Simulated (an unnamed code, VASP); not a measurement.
# One calculation of Sc, two programs

The input INCAR:

```
SYSTEM = Sc
ALGO     = Normal         ! electronic algorithm
EDIFF    = 1E-6           ! SCF threshold, eV
ENCUT    = 520            ! plane-wave cutoff, eV
GGA      = PE             ! functional
ISIF     = 2              ! what is computed and relaxed
ISMEAR   = -1             ! smearing method
LASPH    = .True.         ! aspherical terms in the spheres
LCHARG   = .True.         ! write CHGCAR
LELF     = .True.         ! ELF
LREAL    = .False.        ! projectors in reciprocal space
LVHAR    = .True.       
LWAVE    = .False.        ! write WAVECAR
NBANDS   = 18             ! bands
NELM     = 60             ! most SCF steps
PREC     = Accurate       ! precision mode
SIGMA    = 0.08           ! smearing width, eV
```

Contents of KPOINTS:

```
k-points
0
Gamma
  12 12 12
  0 0 0
```

POSCAR

```
Sc
1.0
    0.0000000000      2.7555164827      2.7555164827
    2.7555164827      0.0000000000      2.7555164827
    2.7555164827      2.7555164827      0.0000000000
Sc
2
Direct
   -0.1250000000     -0.1250000000     -0.1250000000
    0.1250000000      0.1250000000      0.1250000000
```

Input for the unnamed code:

```yaml
crystal:
  lattice:
    - [0.0, 2.7555164827, 2.7555164827]
    - [2.7555164827, 0.0, 2.7555164827]
    - [2.7555164827, 2.7555164827, 0.0]
  atoms:
    - { symbol: Sc, position: [-0.125, -0.125, -0.125] }
    - { symbol: Sc, position: [0.125, 0.125, 0.125] }
kpoints:
  mp_grid: { grid: [12, 12, 12] }
scf:
  occupations: { method: fermi_dirac, width: 0.08 }
hamiltonian:
  xc: pbe
  pseudopotentials: { kind: paw }
output:
  forces: true
  stress: true
  eigenvalues: true
  populations: true
```

Change from the starting cell: volume scaled by 0.6, PAW files.

Alike in both runs: task single point; functional PBE; k mesh 12 × 12 × 12; occupations fermi-dirac, width 0.08 eV; no spin polarisation.

```csv
,VASP,unnamed code
version,VASP 6.6.1,unnamed code
potentials or method,"VASP PAW PBE potentials, release 64 (Sc_sv)","PAW with the unnamed code's default frozen-core files, scalar-relativistic"
plane-wave cutoff (eV),520,420
valence electrons in the cell,22,22
```

```csv
,VASP,unnamed code,unnamed code less VASP
pressure (GPa),8.9,8.4,-0.49
```

Time and hardware:

- unnamed code: 1.5 s of wall time on 1 thread of an Intel Xeon 6975P-C (Granite Rapids), started by `dft run input.yaml --threads 1 --pin off --max-ram 2048MiB --backend cpu --events-out ev --progress --plain --runs-dir out`.

Each run was timed once on a host shared with other jobs, which can slow it. A run may also have computed things that aren't shown. The unnamed code was a development build.
